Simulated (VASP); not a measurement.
**Nb4GaSe8: single point with LDA**

The system is Nb4GaSe8.

```
Nb Se Ga
1.0
     0.00000    5.21588    5.21588
     5.21588    0.00000    5.21588
     5.21588    5.21588    0.00000
Nb Se Ga
4 8 1
Direct
  0.39690 0.39690 0.39690
  0.80930 0.39690 0.39690
  0.39690 0.39690 0.80930
  0.39690 0.80930 0.39690
  0.63570 0.63570 0.63570
  0.09290 0.63570 0.63570
  0.63570 0.63570 0.09290
  0.63570 0.09290 0.63570
  0.13440 0.13440 0.13440
  0.59680 0.13440 0.13440
  0.13440 0.13440 0.59680
  0.13440 0.59680 0.13440
  0.00000 0.00000 0.00000
```

```yaml
Program: VASP 6.6.1
Task: single point
Functional: LDA
Potentials_or_basis: VASP PAW LDA potentials, release 64 (Nb_sv, Se, Ga_d)
Cutoff: 500 eV
k_mesh: 6 × 6 × 6
Occupations: fermi-dirac, width 0.1 eV
Spin: no spin polarisation
Dipole_correction: no
Further_INCAR_settings: ALGO = Normal; EDIFF = 1e-06; NBANDS = 68
```

```yaml
Pressure: -4.0 GPa
Largest_force: 0.385 eV/Å
Band_gap_on_the_k_mesh: zero (an odd number of electrons rules out a gap without spin polarisation)
```

Forces in eV/Å, atoms in the order of the input:
```
Nb   0.114  0.114  0.114
Nb   0.114 -0.114 -0.114
Nb  -0.114 -0.114  0.114
Nb  -0.114  0.114 -0.114
Se  -0.222 -0.222 -0.222
Se  -0.222  0.222  0.222
Se   0.222  0.222 -0.222
Se   0.222 -0.222  0.222
Se   0.143  0.143  0.143
Se   0.143 -0.143 -0.143
Se  -0.143 -0.143  0.143
Se  -0.143  0.143 -0.143
Ga   0.000  0.000  0.000
```

Levels at points of the mesh, in eV from the Fermi level:
```tsv
k point	band 54	band 55	band 56	band 57	band 58	band 59
(0.00, 0.00, 0.00)	-0.94	-0.94	-0.94	0.12	0.12	0.12
(0.50, 0.00, 0.00)	-1.42	-0.60	-0.60	0.18	0.23	0.23
(0.50, 0.50, 0.00)	-1.40	-0.45	-0.42	-0.20	0.39	0.39
```

Run time: 11 min on 1 thread of Oxide Virtual Turin-like Processor, with other jobs on the host, peak memory 0.42 GiB.

Caveat: the cell stands under tension; an odd number of electrons without spin polarisation forces a metal; a magnetic or distorted state may lie lower.
